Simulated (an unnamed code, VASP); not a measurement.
**Two plane-wave programs on Ga2H3**

File INCAR:

```
  PREC = Accurate
  ENCUT = 600
  EDIFF = 1E-7
  ISMEAR = 0
  SIGMA = 0.1
  LREAL = False
  LASPH = True
  NELM = 60
  ALGO = Normal
  ISIF = 3
  LWAVE = False
  LCHARG = False
  GGA = PE
  IBRION = 2
  NSW = 90
  EDIFFG = -0.04
```

Contents of KPOINTS:

```
Automatic mesh
0
Gamma
  4 4 4
```

POSCAR

```
Ga2H3
1.0
    0.0000000000      3.8144925800      3.8144925800
    3.8144925800      0.0000000000      3.8144925800
    3.8144925800      3.8144925800      0.0000000000
Ga H
4 6
Direct
    0.0000000000      0.0000000000      0.0000000000
    0.7500000000      0.7500000000      0.7500000000
    0.2500000000      0.2500000000      0.2500000000
    0.5000000000      0.5000000000      0.5000000000
    0.2870163900      0.7129836100      0.7129836100
    0.7129836100      0.2870163900      0.2870163900
    0.7129836100      0.2870163900      0.7129836100
    0.2870163900      0.7129836100      0.2870163900
    0.7129836100      0.7129836100      0.2870163900
    0.2870163900      0.2870163900      0.7129836100
```

Input for the unnamed code:

```yaml
crystal:
  lattice:
    - [0.0, 3.81449258, 3.81449258]
    - [3.81449258, 0.0, 3.81449258]
    - [3.81449258, 3.81449258, 0.0]
  atoms:
    - { symbol: Ga, position: [0.0, 0.0, 0.0] }
    - { symbol: Ga, position: [0.75, 0.75, 0.75] }
    - { symbol: Ga, position: [0.25, 0.25, 0.25] }
    - { symbol: Ga, position: [0.5, 0.5, 0.5] }
    - { symbol: H, position: [0.28701639, 0.71298361, 0.71298361] }
    - { symbol: H, position: [0.71298361, 0.28701639, 0.28701639] }
    - { symbol: H, position: [0.71298361, 0.28701639, 0.71298361] }
    - { symbol: H, position: [0.28701639, 0.71298361, 0.28701639] }
    - { symbol: H, position: [0.71298361, 0.71298361, 0.28701639] }
    - { symbol: H, position: [0.28701639, 0.28701639, 0.71298361] }
basis:
  ecutwfc: 420
kpoints:
  mp_grid: { grid: [4, 4, 4] }
hamiltonian:
  xc: pbe
scf:
  occupations: { method: gaussian, width: 0.1 }
  lower_state_search: "off"
output:
  forces: true
  stress: true
  eigenvalues: true
relax:
  adjacent_minimum: "off"
  f_tol: 0.04
  max_steps: 70
  cell: { stress_tol: 0.4 }
```

Alike in both runs: task relaxation of cell and atoms; functional PBE; k mesh 4 × 4 × 4; occupations gaussian, width 0.1 eV; no spin polarisation.

|  | VASP | unnamed code |
| --- | --- | --- |
| version | VASP 6.6.1 | unnamed code |
| potentials or method | VASP PAW PBE potentials, release 64 (Ga_d, H) | scalar-relativistic, plane waves, PAW |
| plane-wave cutoff (eV) | 600 | 420 |
| valence electrons in the cell | 58 | 58 |

|  | VASP | unnamed code | unnamed code less VASP |
| --- | --- | --- | --- |
| gap on the k mesh at the Fermi level, each at its own relaxed structure (eV) | none | none | - |
| relaxed volume (Å³/atom) | 11.19 | 11.08 | -0.116 |
| relaxed length of the cell vector where the two differ most in proportion (Å) | 5.409 | 5.390 | -0.0188 |

A gap of «none» marks a metal or a gap that the smearing closes.

Run times:

- unnamed code: 15 s of wall time on 1 thread of an Arm Neoverse V2, started by `dft run input.yaml --threads 1 --pin off --max-ram 2560MiB --backend cpu --events-out ev --progress --plain --runs-dir out`.

Each time is that of a single run on a shared host, so it is rough. The unnamed code's time covers its whole relaxation, of 6 steps. The unnamed code was a development build. These times show the scale of the cost.
